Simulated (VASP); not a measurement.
Wanted: the native input for a VASP 6.6.1 run.

```
Task                   : single point
Functional             : r2SCAN
Potentials or basis    : VASP PAW PBE potentials, release 64 (Ag, Br)
Cutoff                 : 550 eV
k mesh                 : 8 × 8 × 8
Occupations            : gaussian, width 0.01 eV
Spin                   : no spin polarisation
Dipole correction      : no
Further INCAR settings : ALGO = Normal; EDIFF = 1e-06; NBANDS = 16
```

The system is AgBr.

```
CELL_PARAMETERS angstrom
0.00000 2.97952 2.97952
2.97952 0.00000 2.97952
2.97952 2.97952 0.00000
ATOMIC_POSITIONS crystal
Ag 0.00000 0.00000 0.00000
Br 0.50000 0.50000 0.50000
```

This cell differs from its parent crystal: strain +3.0%.

The input as run:

POSCAR

```
AgBr
1.0
    0.0000000000      2.9795153566      2.9795153566
    2.9795153566      0.0000000000      2.9795153566
    2.9795153566      2.9795153566      0.0000000000
Ag Br
1 1
Direct
    0.0000000000      0.0000000000      0.0000000000
    0.5000000000      0.5000000000      0.5000000000
```

INCAR.step1

```
ALGO = Normal ; EDIFF = 1E-5
ENCUT = 550 ; GGA = PE
GGA_COMPAT = F ; ISMEAR = 0
LASPH = T ; LCHARG = F
LREAL = F ; LWAVE = T
NBANDS = 16 ; NELM = 120
PREC = Accurate ; SIGMA = 0.01
```

INCAR.step2

```
ALGO = Normal ; EDIFF = 1E-6
ENCUT = 550 ; GGA_COMPAT = F
ISIF = 2 ; ISMEAR = 0
ISTART = 1 ; LASPH = T
LCHARG = F ; LMIXTAU = T
LREAL = F ; LWAVE = F
METAGGA = R2SCAN ; NBANDS = 16
NELM = 120 ; PREC = Accurate
SIGMA = 0.01
```

KPOINTS

```
k-points
0
Gamma
  8 8 8
```

Potentials or basis: VASP PAW PBE potentials, release 64 (Ag, Br).

The run is started by

```console
$ cat potpaw_PBE.64/Ag/POTCAR potpaw_PBE.64/Br/POTCAR > POTCAR
$ cp INCAR.step1 INCAR
$ mpirun -np 1 vasp_std > vasp.out
$ cp INCAR.step2 INCAR
$ mpirun -np 1 vasp_std > vasp.out
```

Results of the run:

```
Pressure               : -3.3 GPa
Band gap on the k mesh : 1.27 eV (least direct gap 2.89 eV)
```

Caveat: the cell differs from its parent crystal (strain +3.0%); the cell stands under tension; the PAW data sets were made with another functional, which shifts forces and pressure a little.

It took 80 s on 1 thread of AMD EPYC 7R13 Processor (Zen 3), on a shared host, peak memory 0.17 GiB.
